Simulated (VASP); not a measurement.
# GaAs5 (P6/mmm) in VASP: further runs

Runs on GaAs5. Level: PBE. Tasks: single point.

Program: VASP 6.6.1. These are calculated values, not measurements. Logs are shortened: lines on timing, memory, paths and dates and some standing lists are left out, and cuts for length are marked.

### Step 1. The cell of the first run

It takes space group P6/mmm (No. 191, hexagonal). Conventional cell: a = 4.925 Å, b = 4.925 Å, c = 5.917 Å, α = 90.00°, β = 90.00°, γ = 120.00°. Within 3.9 Å of Ga (site symmetry 6/mmm) lie 14 As at 2.96 to 3.31 Å. As (site symmetry 3m) has 8 As at 2.53 to 3.39 Å and 3 Ga at 3.31 Å within 3.4 Å. Within 3.9 Å of As (site symmetry 6/mmm) lie 2 Ga at 2.96 Å and 12 As at 3.11 Å.

The cell was generated, and may not be a known phase.

### Step 2. Single point, PBE

Contents of INCAR:

```
PREC = Accurate
ENCUT = 520
EDIFF = 1E-6
ISMEAR = 0
SIGMA = 0.1
LREAL = F
LASPH = T
NELM = 60
ALGO = Normal
ISIF = 2
LWAVE = F
LCHARG = T
GGA = PE
LELF = T
LVHAR = T
NBANDS = 28
```

Contents of KPOINTS:

```
regular mesh
0
Gamma
  12 12 6
```

Contents of POSCAR:

```
GaAs5
1.0
    4.9248803948      0.0000000000      0.0000000000
   -2.4624401974      4.2650715325      0.0000000000
    0.0000000000      0.0000000000      5.9169747743
Ga As
1 5
Direct
    0.0000000000      0.0000000000      0.0000000000
    0.3333333333      0.6666666667      0.7137177327
    0.3333333333      0.6666666667      0.2862822673
    0.6666666667      0.3333333333      0.2862822673
    0.6666666667      0.3333333333      0.7137177327
    0.0000000000      0.0000000000      0.5000000000
```

Potentials or basis: VASP PAW PBE potentials, release 64 (Ga_d, As).

On the command line:

```
$ cat potpaw_PBE.64/Ga_d/POTCAR potpaw_PBE.64/As/POTCAR > POTCAR
$ mpirun -np 1 vasp_std > vasp.out
```

OUTCAR:

```text
PREC = Accurate
   ENCUT = 520
   EDIFF = 1E-6
   ISMEAR = 0
   LREAL = F
   LASPH = T
   NELM = 60
   ISIF = 2
   GGA = PE

 ion  position               nearest neighbor table
   1  0.000  0.000  0.000-
   2  0.333  0.667  0.714-   3 2.53   5 2.84   5 2.84   5 2.84
   3  0.333  0.667  0.286-   2 2.53   4 2.84   4 2.84   4 2.84
   4  0.667  0.333  0.286-   5 2.53   3 2.84   3 2.84   3 2.84
   5  0.667  0.333  0.714-   4 2.53   2 2.84   2 2.84   2 2.84
   6  0.000  0.000  0.500-

  LATTYP: Found a hexagonal cell.
 ALAT       =     4.9248803948
 C/A-ratio  =     1.2014453753

  Lattice vectors:

 A1 = (   4.9248803948,   0.0000000000,   0.0000000000)
 A2 = (  -2.4624401974,   4.2650715325,   0.0000000000)
 A3 = (   0.0000000000,   0.0000000000,   5.9169747743)

Analysis of symmetry for initial positions (statically):
=====================================================================
 Subroutine PRICEL returns:
 Original cell was already a primitive cell.

 Routine SETGRP: Setting up the symmetry group for a
 hexagonal supercell.

 Subroutine GETGRP returns: Found 24 space group operations
 (whereof 24 operations were pure point group operations)
 out of a pool of 24 trial point group operations.

The static configuration has the point symmetry D_6h.

Analysis of symmetry for dynamics (positions and initial velocities):
=====================================================================
 Subroutine PRICEL returns:
 Original cell was already a primitive cell.

 Routine SETGRP: Setting up the symmetry group for a
 hexagonal supercell.

 Subroutine GETGRP returns: Found 24 space group operations
 (whereof 24 operations were pure point group operations)
 out of a pool of 24 trial point group operations.

The dynamic configuration has the point symmetry D_6h.

 Subroutine INISYM returns: Found 24 space group operations
 (whereof 24 operations are pure point group operations),
 and found     1 'primitive' translations

----------------------------------------------------------------------------------------

                                     Primitive cell

  volume of cell :     124.2859

  direct lattice vectors                    reciprocal lattice vectors
     4.924880395  0.000000000  0.000000000     0.203050616  0.117231328  0.000000000
    -2.462440197  4.265071533  0.000000000     0.000000000  0.234462656  0.000000000
     0.000000000  0.000000000  5.916974774     0.000000000  0.000000000  0.169005284

  length of vectors
     4.924880395  4.924880395  5.916974774     0.234462656  0.234462656  0.169005284

  position of ions in fractional coordinates (direct lattice)
     0.000000000  0.000000000  0.000000000
     0.333333333  0.666666667  0.713717733
     0.333333333  0.666666667  0.286282267
     0.666666667  0.333333333  0.286282267
     0.666666667  0.333333333  0.713717733
     0.000000000  0.000000000  0.500000000

  ion indices of the primitive-cell ions
   primitive index   ion index
                 1           1
                 2           2
                 3           3
                 4           4
                 5           5
                 6           6

----------------------------------------------------------------------------------------

 KPOINTS: regular mesh

Automatic generation of k-mesh.
 Grid dimensions read from file:
 generate k-points for:   12   12    6

 Generating k-lattice:

  Cartesian coordinates                     Fractional coordinates (reciprocal lattice)
     0.016920885  0.009769277  0.000000000     0.083333333 -0.000000000  0.000000000
     0.000000000  0.019538555  0.000000000     0.000000000  0.083333333  0.000000000
     0.000000000  0.000000000  0.028167547     0.000000000  0.000000000  0.166666667

  Length of vectors
     0.019538555  0.019538555  0.028167547

  Shift w.r.t. Gamma in fractional coordinates (k-lattice)
     0.000000000  0.000000000  0.000000000

 Subroutine IBZKPT returns following result:
 ===========================================

 Found     76 irreducible k-points:

 Following reciprocal coordinates:
            Coordinates               Weight
  0.000000  0.000000  0.000000      1.000000
  0.083333 -0.000000  0.000000      6.000000
  0.166667 -0.000000  0.000000      6.000000
  0.250000 -0.000000  0.000000      6.000000
  0.333333 -0.000000  0.000000      6.000000
  0.416667 -0.000000  0.000000      6.000000
[... 16 lines left out ...]
  0.250000 -0.000000  0.166667     12.000000
  0.333333 -0.000000  0.166667     12.000000
 [... further k-points ...]
   k-points           NKPTS =     76   k-points in BZ     NKDIM =     76   number of bands    NBANDS=     28
   number of dos      NEDOS =    301   number of ions     NIONS =      6
   total plane-waves  NPLWV =  76800
   dimension x,y,z NGX =    40 NGY =   40 NGZ =   48
   dimension x,y,z NGXF=    80 NGYF=   80 NGZF=   96
   ions per type =               1   5
   NGX,Y,Z   is equivalent  to a cutoff of  13.50, 13.50, 13.49 a.u.
   NGXF,Y,Z  is equivalent  to a cutoff of  27.01, 27.01, 26.97 a.u.
 SYSTEM =  unknown system
   PREC   = accura    normal or accurate (medium, high low for compatibility)
   ISTART =      0    job   : 0-new  1-cont  2-samecut
   ICHARG =      2    charge: 1-file 2-atom 10-const
   ISPIN  =      1    spin polarized calculation?
   LNONCOLLINEAR =      F non collinear calculations
   LSORBIT =      F    spin-orbit coupling
   LASPH  =      T    aspherical Exc in radial PAW
   ENCUT  =  520.0 eV  38.22 Ry    6.18 a.u.   9.16  9.16 11.00*2*pi/ulx,y,z
   NELM   =     60;   NELMIN=  2; NELMDL= -5     # of ELM steps
   EDIFF  = 0.1E-05   stopping-criterion for ELM
   LREAL  =      F    real-space projection
   EDIFFG = 0.1E-04   stopping-criterion for IOM
   NSW    =      0    number of steps for IOM
   IBRION =     -1    ionic relax: 0-MD 1-quasi-New 2-CG
   NFREE  =      0    steps in history (QN), initial steepest desc. (CG)
   ISIF   =      2    stress and relaxation
   ISYM   =      2    0-nonsym 1-usesym 2-fastsym
   POTIM  = 0.5000    time-step for ionic-motion
   TEBEG  =    0.0;   TEEND  =   0.0 temperature during run
   PSTRESS=    0.0 pullay stress
   NELECT =      38.0000    total number of electrons
   NUPDOWN=      -1.0000    fix difference up-down
   EMIN   =  10.00;   EMAX   =-10.00  energy-range for DOS
   EFERMI =   0.00;   METHOD = LEGACY
   ISMEAR =     0;   SIGMA  =   0.10  broadening in eV -4-tet -1-fermi 0-gaus
   EFERMI_NEDOS =   21; number of points for ismear=-14 and -15
   IALGO  =     38    algorithm
   IMIX   =      4    mixing-type and parameters
     AMIX     =   0.40;   BMIX     =  1.00
     AMIX_MAG =   1.60;   BMIX_MAG =  1.00
  volume/ion in A,a.u.               =      20.71       139.79
  Fermi-wavevector in a.u.,A,eV,Ry     =   1.102881  2.084144 16.549409  1.216347
  Thomas-Fermi vector in A             =   2.239331
   LORBIT       =      0    0 simple, 1 ext, 2 COOP (PROOUT), +10 PAW based schemes
   GGA     = PE    functional components
   LHFCALC =     F    Hartree Fock is set to
   AEXX    =    0.0000 exact exchange contribution
   IVDW    =     0    specifies the selected vdW correction
   LEPSILON=     F    determine dielectric tensor
   LRPA    =     F    only Hartree local field effects (RPA)
 non-spin polarized calculation
 Gauss-broadening in eV      SIGMA  =   0.10
  energy-cutoff  :      520.00
  volume of cell :      124.29
 maximum number of plane-waves:      3366
 NGX is ok and might be reduce to    40

 number of electron      38.0000000 magnetization

 Free energy of the ion-electron system (eV)
  ---------------------------------------------------
  ext. energy  EPLUGINS =         0.00000000
  ---------------------------------------------------
  free energy    TOTEN  =       -24.49382262 eV

  energy without entropy =      -24.48007598  energy(sigma->0) =      -24.48694930

 E-fermi :   5.5614     XC(G=0): -10.3412

 val. band max:        5.5463421881   @ k =   0.3333  -0.0000   0.1667
 cond. band min:       5.5665931401   @ k =   0.0833   0.0833   0.3333
 fundamental gap:      0.0202509520
 Fermi energy:         5.5614183235

 k-point     1 :       0.0000    0.0000    0.0000
  band No.  band energies     occupation
      1      -9.3805      2.00000
      2      -9.3648      2.00000
      3      -9.3648      2.00000
      4      -9.3449      2.00000
      5      -9.3449      2.00000
      6      -9.0732      2.00000
[... 20 lines left out ...]
     27      10.0093      0.00000
     28      11.4243      0.00000

 k-point     2 :       0.0833   -0.0000    0.0000
  band No.  band energies     occupation
      1      -9.3769      2.00000
      2      -9.3651      2.00000
      3      -9.3645      2.00000
      4      -9.3455      2.00000
      5      -9.3449      2.00000
      6      -9.0255      2.00000
[... 20 lines left out ...]
     27      10.3200      0.00000
     28      11.0179      0.00000

 k-point     3 :       0.1667   -0.0000    0.0000
  band No.  band energies     occupation
      1      -9.3703      2.00000
      2      -9.3658      2.00000
      3      -9.3638      2.00000
      4      -9.3471      2.00000
      5      -9.3451      2.00000
      6      -8.8786      2.00000
[... 20 lines left out ...]
     27      10.5748      0.00000
     28      11.0534      0.00000

 k-point     4 :       0.2500   -0.0000    0.0000
  band No.  band energies     occupation
      1      -9.3676      2.00000
      2      -9.3645      2.00000
      3      -9.3627      2.00000
      4      -9.3492      2.00000
      5      -9.3454      2.00000
      6      -8.6311      2.00000
[... 20 lines left out ...]
     27      10.1346      0.00000
     28      11.1533      0.00000

 k-point     5 :       0.3333   -0.0000    0.0000
  band No.  band energies     occupation
      1      -9.3687      2.00000
      2      -9.3617      2.00000
      3      -9.3614      2.00000
      4      -9.3512      2.00000
      5      -9.3456      2.00000
      6      -8.2893      2.00000
[... 20 lines left out ...]
     27       9.2743      0.00000
     28      10.7814      0.00000

 k-point     6 :       0.4167   -0.0000    0.0000
  band No.  band energies     occupation
      1      -9.3697      2.00000
      2      -9.3609      2.00000
      3      -9.3597      2.00000
      4      -9.3526      2.00000
      5      -9.3458      2.00000
      6      -7.8768      2.00000
[... 463 lines left out ...]
      5      -9.3451      2.00000
      6      -8.9782      2.00000
[... 20 lines left out ...]
     27      10.6217      0.00000
     28      10.8825      0.00000

 k-point    22 :       0.1667   -0.0000    0.1667
  band No.  band energies     occupation
      1      -9.3661      2.00000
      2      -9.3647      2.00000
      3      -9.3637      2.00000
      4      -9.3478      2.00000
      5      -9.3453      2.00000
      6      -8.8280      2.00000
[... 20 lines left out ...]
     27      10.6284      0.00000
     28      10.7218      0.00000

 k-point    23 :       0.2500   -0.0000    0.1667
  band No.  band energies     occupation
      1      -9.3671      2.00000
      2      -9.3627      2.00000
      3      -9.3613      2.00000
      4      -9.3502      2.00000
      5      -9.3456      2.00000
      6      -8.5780      2.00000
[... 20 lines left out ...]
     27      10.1619      0.00000
     28      10.3311      0.00000

 k-point    24 :       0.3333   -0.0000    0.1667
  band No.  band energies     occupation
      1      -9.3684      2.00000
      2      -9.3617      2.00000
      3      -9.3588      2.00000
      4      -9.3524      2.00000
      5      -9.3458      2.00000
      6      -8.2346      2.00000
[... 20 lines left out ...]
     27       9.4251      0.00000
     28      10.0849      0.00000

 [... further k-points ...]

------------------------ aborting loop because EDIFF is reached ----------------------------------------

  FORCE on cell =-STRESS in cart. coord.  units (eV):
  Direction    XX          YY          ZZ          XY          YZ          ZX
  --------------------------------------------------------------------------------------
  -------------------------------------------------------------------------------------
  Total        0.0497289      0.0497289      0.1338798      0.0000000     -0.0000000      0.0000000
  in kB        0.6410584      0.6410584      1.7258531      0.0000000     -0.0000000      0.0000000
  external PRESSURE =       1.0026566 kB  Pullay stress =       0.0000000 kB

 VOLUME and BASIS-vectors are now :
 -----------------------------------------------------------------------------
  energy-cutoff  :      520.00
  volume of cell :      124.29
      direct lattice vectors                 reciprocal lattice vectors
     4.924880395  0.000000000  0.000000000     0.203050616  0.117231328  0.000000000
    -2.462440197  4.265071533  0.000000000     0.000000000  0.234462656  0.000000000
     0.000000000  0.000000000  5.916974774     0.000000000  0.000000000  0.169005284

 POSITION                                       TOTAL-FORCE (eV/Angst)
 -----------------------------------------------------------------------------------
      0.00000      0.00000      0.00000         0.000000     -0.000000      0.000000
     -0.00000      2.84338      4.22305        -0.000000      0.000000      0.027273
     -0.00000      2.84338      1.69392        -0.000000      0.000000     -0.027273
      2.46244      1.42169      1.69392         0.000000     -0.000000     -0.027273
      2.46244      1.42169      4.22305         0.000000     -0.000000      0.027273
      0.00000      0.00000      2.95849         0.000000     -0.000000      0.000000
 -----------------------------------------------------------------------------------
    total drift:                                0.000000      0.000000      0.000000

  FREE ENERGIE OF THE ION-ELECTRON SYSTEM (eV)
  ---------------------------------------------------
  free  energy   TOTEN  =       -24.4938226213 eV

  energy  without entropy=      -24.4800759812  energy(sigma->0) =      -24.48694930
```

Run time: 5 min. Hardware: 1 thread of Intel Xeon 6975P-C (Granite Rapids), shared host; peak memory 0.41 GiB.

What came out:

```
Free energy            : -24.4938 eV
Pressure               : 0.1 GPa
Largest force          : 0.027 eV/Å
Band gap on the k mesh : zero (bands 19 and 20 overlap by 2.95 eV)
```

Forces on the atoms (eV/Å):
```
Ga   0.000  0.000  0.000
As   0.000  0.000  0.027
As   0.000  0.000 -0.027
As   0.000  0.000 -0.027
As   0.000  0.000  0.027
As   0.000  0.000  0.000
```

Stress tensor (GPa, compression positive):
```
0.06 0.00 0.00
0.00 0.06 0.00
0.00 0.00 0.17
```

Levels at points of the mesh, in eV from the Fermi level:
```csv
k point,band 16,band 17,band 18,band 19,band 20,band 21,band 22,band 23
"(0.00, 0.00, 0.00)",-2.16,-2.16,-2.14,-1.97,-1.85,0.86,0.86,1.48
"(0.50, 0.00, 0.00)",-2.93,-1.12,-0.99,0.07,1.30,1.73,2.06,2.24
"(0.00, 0.00, 0.50)",-3.58,-2.79,-2.79,-1.85,-0.97,-0.97,-0.16,2.85
"(0.50, 0.00, 0.50)",-0.94,-0.94,-0.73,-0.69,0.92,1.28,1.57,1.81
```

### Step 3. Single point, PBE

Contents of INCAR:

```
SYSTEM = GaAs5
  PREC = Accurate
  ENCUT = 520
  EDIFF = 1E-6
  ISMEAR = 0
  SIGMA = 0.1
  LREAL = .False.
  LASPH = .True.
  NELM = 100
  ALGO = Normal
  ISIF = 2
  LWAVE = .False.
  LCHARG = .False.
  GGA = PE
  NBANDS = 28
```

Contents of KPOINTS:

```
regular mesh
0
Gamma
  12 12 6
  0 0 0
```

POSCAR is that of step 2.

Potentials or basis: VASP PAW PBE potentials, release 64 (Ga_d, As).

On the command line:

```
$ cat potpaw_PBE.64/Ga_d/POTCAR potpaw_PBE.64/As/POTCAR > POTCAR
$ mpirun -np 1 vasp_std > vasp.out
```

Run time: 4 min. Hardware: 1 thread of Intel Xeon 6975P-C (Granite Rapids), shared host; peak memory 0.41 GiB.

It converged, with:

- Free energy: -24.4938 eV
- Pressure: 0.1 GPa
- Largest force: 0.027 eV/Å
- Band gap on the k mesh: zero (bands 19 and 20 overlap by 2.95 eV)

Forces on the atoms (eV/Å):
```
Ga   0.000  0.000  0.000
As   0.000  0.000  0.027
As   0.000  0.000 -0.027
As   0.000  0.000 -0.027
As   0.000  0.000  0.027
As   0.000  0.000  0.000
```

Stress tensor (GPa, compression positive):
```
0.06 0.00 0.00
0.00 0.06 0.00
0.00 0.00 0.17
```

Levels at points of the mesh, in eV from the Fermi level:
| k point | band 16 | band 17 | band 18 | band 19 | band 20 | band 21 | band 22 | band 23 |
| --- | --- | --- | --- | --- | --- | --- | --- | --- |
| (0.00, 0.00, 0.00) | -2.16 | -2.16 | -2.14 | -1.97 | -1.85 | 0.86 | 0.86 | 1.48 |
| (0.50, 0.00, 0.00) | -2.93 | -1.12 | -0.99 | 0.07 | 1.30 | 1.73 | 2.06 | 2.24 |
| (0.00, 0.00, 0.50) | -3.58 | -2.79 | -2.79 | -1.85 | -0.97 | -0.97 | -0.16 | 2.85 |
| (0.50, 0.00, 0.50) | -0.94 | -0.94 | -0.73 | -0.69 | 0.92 | 1.28 | 1.57 | 1.81 |

The gap in the log of VASP goes by the Fermi energy; the results here count the filled bands.